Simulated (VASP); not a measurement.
# WSe2 in VASP: notebook, part 2 of 2

VASP 6.6.1.

**3. Single point, PBE+D3(BJ) (layers slid over each other)**

INCAR reads:

```
SYSTEM = WSe2
PREC = Accurate
ENCUT = 520
EDIFF = 1E-7
ISMEAR = 0
SIGMA = 0.05
LREAL = .FALSE.
LASPH = .TRUE.
NELM = 80
ALGO = Normal
ISIF = 2
LWAVE = .FALSE.
LCHARG = .FALSE.
LDIPOL = .TRUE.
IDIPOL = 3
DIPOL = 0.5 0.5 0.388
GGA = PE
IVDW = 12
NBANDS = 35
```

KPOINTS reads:

```
Automatic mesh
0
G
  9 9 1
  0 0 0
```

POSCAR reads:

```
WSe2
1.0
    3.2854929709      0.0000000000      0.0000000000
   -1.6427464855      2.8453203767      0.0000000000
    0.0000000000      0.0000000000     24.2386466774
Se W
4 2
Direct
    0.3333333333      0.6666666667      0.1856539294
    0.3333333333      0.6666666667      0.3246601777
    0.5555555556      0.4444444444      0.4517299783
    0.5555555556      0.4444444444      0.5907362267
    0.6666666667      0.3333333333      0.2551570536
    0.2222222222      0.7777777778      0.5212331025
```

Potentials or basis: VASP PAW PBE potentials, release 64 (Se, W_sv).

Run with:

```bash
cat potpaw_PBE.64/Se/POTCAR potpaw_PBE.64/W_sv/POTCAR > POTCAR
mpirun -np 1 vasp_std > vasp.out
```

OUTCAR:

```text
SYSTEM = WSe2
   PREC = Accurate
   ENCUT = 520
   EDIFF = 1E-7
   ISMEAR = 0
   LREAL = .FALSE.
   LASPH = .TRUE.
   NELM = 80
   ISIF = 2
   GGA = PE
   IVDW = 12
 IVDW          = 12

 ion  position               nearest neighbor table
   1  0.333  0.667  0.186-   5 2.54   5 2.54   5 2.54
   2  0.333  0.667  0.325-   5 2.54   5 2.54   5 2.54
   3  0.556  0.444  0.452-   6 2.54   6 2.54   6 2.54
   4  0.556  0.444  0.591-   6 2.54   6 2.54   6 2.54
   5  0.667  0.333  0.255-   2 2.54   2 2.54   2 2.54   1 2.54   1 2.54   1 2.54
   6  0.222  0.778  0.521-   3 2.54   4 2.54   3 2.54   4 2.54   3 2.54   4 2.54

  LATTYP: Found a hexagonal cell.
 ALAT       =     3.2854929709
 C/A-ratio  =     7.3774763459

  Lattice vectors:

 A1 = (   3.2854929709,   0.0000000000,   0.0000000000)
 A2 = (  -1.6427464855,   2.8453203767,   0.0000000000)
 A3 = (   0.0000000000,   0.0000000000,  24.2386466774)

Analysis of symmetry for initial positions (statically):
=====================================================================
 Subroutine PRICEL returns:
 Original cell was already a primitive cell.

 Routine SETGRP: Setting up the symmetry group for a
 hexagonal supercell.

 Subroutine GETGRP returns: Found  4 space group operations
 (whereof  2 operations were pure point group operations)
 out of a pool of 24 trial point group operations.

The static configuration has the point symmetry C_1h.
 The point group associated with its full space group is C_2h.

Analysis of symmetry for dynamics (positions and initial velocities):
=====================================================================
 Subroutine PRICEL returns:
 Original cell was already a primitive cell.

 Routine SETGRP: Setting up the symmetry group for a
 hexagonal supercell.

 Subroutine GETGRP returns: Found  4 space group operations
 (whereof  2 operations were pure point group operations)
 out of a pool of 24 trial point group operations.

The dynamic configuration has the point symmetry C_1h.
 The point group associated with its full space group is C_2h.

 Subroutine INISYM returns: Found  4 space group operations
 (whereof  2 operations are pure point group operations),
 and found     1 'primitive' translations

----------------------------------------------------------------------------------------

                                     Primitive cell

  volume of cell :     226.5897

  direct lattice vectors                    reciprocal lattice vectors
     3.285492971  0.000000000  0.000000000     0.304368327  0.175727136  0.000000000
    -1.642746486  2.845320377  0.000000000     0.000000000  0.351454271  0.000000000
     0.000000000  0.000000000 24.238646677     0.000000000  0.000000000  0.041256429

  length of vectors
     3.285492971  3.285492971 24.238646677     0.351454271  0.351454271  0.041256429

  position of ions in fractional coordinates (direct lattice)
     0.333333333  0.666666667  0.185653929
     0.333333333  0.666666667  0.324660178
     0.555555556  0.444444444  0.451729978
     0.555555556  0.444444444  0.590736227
     0.666666667  0.333333333  0.255157054
     0.222222222  0.777777778  0.521233102

[... 59 lines left out ...]
 -0.222222 -0.444444  0.000000      4.000000
  0.444444  0.333333  0.000000      4.000000
   k-points           NKPTS =     25   k-points in BZ     NKDIM =     25   number of bands    NBANDS=     35
   number of dos      NEDOS =    301   number of ions     NIONS =      6
   total plane-waves  NPLWV = 103680
   dimension x,y,z NGX =    24 NGY =   24 NGZ =  180
   dimension x,y,z NGXF=    48 NGYF=   48 NGZF=  360
   ions per type =               4   2
   NGX,Y,Z   is equivalent  to a cutoff of  12.14, 12.14, 12.35 a.u.
   NGXF,Y,Z  is equivalent  to a cutoff of  24.29, 24.29, 24.69 a.u.
 SYSTEM =  WSe2
   PREC   = accura    normal or accurate (medium, high low for compatibility)
   ISTART =      0    job   : 0-new  1-cont  2-samecut
   ICHARG =      2    charge: 1-file 2-atom 10-const
   ISPIN  =      1    spin polarized calculation?
   LNONCOLLINEAR =      F non collinear calculations
   LSORBIT =      F    spin-orbit coupling
   LASPH  =      T    aspherical Exc in radial PAW
   ENCUT  =  520.0 eV  38.22 Ry    6.18 a.u.   6.11  6.11 45.07*2*pi/ulx,y,z
   NELM   =     80;   NELMIN=  2; NELMDL= -5     # of ELM steps
   EDIFF  = 0.1E-06   stopping-criterion for ELM
   LREAL  =      F    real-space projection
   EDIFFG = 0.1E-05   stopping-criterion for IOM
   NSW    =      0    number of steps for IOM
   IBRION =     -1    ionic relax: 0-MD 1-quasi-New 2-CG
   NFREE  =      0    steps in history (QN), initial steepest desc. (CG)
   ISIF   =      2    stress and relaxation
   ISYM   =      2    0-nonsym 1-usesym 2-fastsym
   POTIM  = 0.5000    time-step for ionic-motion
   TEBEG  =    0.0;   TEEND  =   0.0 temperature during run
   PSTRESS=    0.0 pullay stress
   NELECT =      52.0000    total number of electrons
   NUPDOWN=      -1.0000    fix difference up-down
   EMIN   =  10.00;   EMAX   =-10.00  energy-range for DOS
   EFERMI =   0.00;   METHOD = LEGACY
   ISMEAR =     0;   SIGMA  =   0.05  broadening in eV -4-tet -1-fermi 0-gaus
   EFERMI_NEDOS =   21; number of points for ismear=-14 and -15
   IALGO  =     38    algorithm
   IMIX   =      4    mixing-type and parameters
     AMIX     =   0.40;   BMIX     =  1.00
     AMIX_MAG =   1.60;   BMIX_MAG =  1.00
  volume/ion in A,a.u.               =      37.76       254.85
  Fermi-wavevector in a.u.,A,eV,Ry     =   1.002296  1.894064 13.668371  1.004597
  Thomas-Fermi vector in A             =   2.134774
   LORBIT       =      0    0 simple, 1 ext, 2 COOP (PROOUT), +10 PAW based schemes
   GGA     = PE    functional components
   LHFCALC =     F    Hartree Fock is set to
   AEXX    =    0.0000 exact exchange contribution
   IVDW    =    12    specifies the selected vdW correction
   LEPSILON=     F    determine dielectric tensor
   LRPA    =     F    only Hartree local field effects (RPA)
 non-spin polarized calculation
 Gauss-broadening in eV      SIGMA  =   0.05
  energy-cutoff  :      520.00
  volume of cell :      226.59
 maximum number of plane-waves:      6144
   NGX = 13   NGY = 13   NGZ = 91

 dipolmoment           0.000000      0.000000     -0.000001 electrons x Angstroem

 number of electron      51.9999996 magnetization

 dipolmoment           0.000000      0.000000      0.000003 electrons x Angstroem

 Free energy of the ion-electron system (eV)
  ---------------------------------------------------
  ext. energy  EPLUGINS =         0.00000000
  ---------------------------------------------------
  free energy    TOTEN  =       -43.12402901 eV

  energy without entropy =      -43.12402901  energy(sigma->0) =      -43.12402901

 E-fermi :   1.3584     XC(G=0):  -6.1981

 val. band max:        1.0059904905   @ k =   0.0000   0.0000   0.0000
 cond. band min:       2.3627593499   @ k =   0.2222   0.1111   0.0000
 fundamental gap:      1.3567688594
 Fermi energy:         1.3584123617

 k-point     1 :       0.0000    0.0000    0.0000
  band No.  band energies     occupation
      1     -73.1770      2.00000
      2     -73.1769      2.00000
      3     -37.4240      2.00000
      4     -37.4240      2.00000
      5     -37.2891      2.00000
      6     -37.2890      2.00000
[... 901 lines left out ...]
     34       5.5696      0.00000
     35       6.3190      0.00000

 [... further k-points ...]

------------------------ aborting loop because EDIFF is reached ----------------------------------------

 vacuum level on the upper side and lower side of the slab       (xc-potential included)        -0.087        -0.088

 Edisp (eV)   -2.40906

 E8    (eV) :    -1.1074

  FORCE on cell =-STRESS in cart. coord.  units (eV):
  Direction    XX          YY          ZZ          XY          YZ          ZX
  --------------------------------------------------------------------------------------
  -------------------------------------------------------------------------------------
  Total       0.03770     0.00651     0.48173    -0.02701    -0.29123     0.50443
  in kB       0.26655     0.04600     3.40626    -0.19101    -2.05924     3.56671
  external pressure =        1.24 kB  Pullay stress =        0.00 kB

 VOLUME and BASIS-vectors are now :
 -----------------------------------------------------------------------------
  energy-cutoff  :      520.00
  volume of cell :      226.59
      direct lattice vectors                 reciprocal lattice vectors
     3.285492971  0.000000000  0.000000000     0.304368327  0.175727136  0.000000000
    -1.642746486  2.845320377  0.000000000     0.000000000  0.351454271  0.000000000
     0.000000000  0.000000000 24.238646677     0.000000000  0.000000000  0.041256429

 POSITION                                       TOTAL-FORCE (eV/Angst)
 -----------------------------------------------------------------------------------
     -0.00000      1.89688      4.50000         0.006095     -0.003519     -0.035374
     -0.00000      1.89688      7.86932        -0.087015      0.050238     -0.063121
      1.09516      1.26459     10.94932         0.087015     -0.050238      0.063121
      1.09516      1.26459     14.31865        -0.006095      0.003519      0.035374
      1.64275      0.94844      6.18466        -0.045940      0.026524      0.001789
     -0.54758      2.21303     12.63399         0.045940     -0.026524     -0.001789
 -----------------------------------------------------------------------------------
    total drift:                                0.000000     -0.000000      0.000300

  FREE ENERGIE OF THE ION-ELECTRON SYSTEM (eV)
  ---------------------------------------------------
  free  energy   TOTEN  =       -45.5330928451 eV

  energy  without entropy=      -45.5330928451  energy(sigma->0) =      -45.53309285

 vacuum level on the upper side and lower side of the slab         5.856         5.856
```

Run time: 6 min. Hardware: 1 thread of Oxide Virtual Turin-like, shared host; peak memory 0.38 GiB.

Results:

```yaml
Free_energy: -45.5331 eV
Largest_force: 0.119 eV/Å
Band_gap_on_the_k_mesh: 1.36 eV (least direct gap 1.62 eV)
Dispersion_energy_per_atom: -0.402 eV
```

Forces in eV/Å, atoms in the order of the input:
```
Se   0.006 -0.004 -0.035
Se  -0.087  0.050 -0.063
Se   0.087 -0.050  0.063
Se  -0.006  0.004  0.035
W   -0.046  0.027  0.002
W    0.046 -0.027 -0.002
```

Levels at points of the mesh, in eV from the valence-band top:
| k point | band 24 | band 25 | band 26 | band 27 | band 28 | band 29 |
| --- | --- | --- | --- | --- | --- | --- |
| (0.00, 0.00, 0.00) | -1.31 | -0.75 | 0.00 | 2.76 | 2.79 | 2.86 |

Caveat: the cell differs from its parent crystal (layers slid over each other); spin-orbit coupling is left out, which moves the levels of the heavy elements.
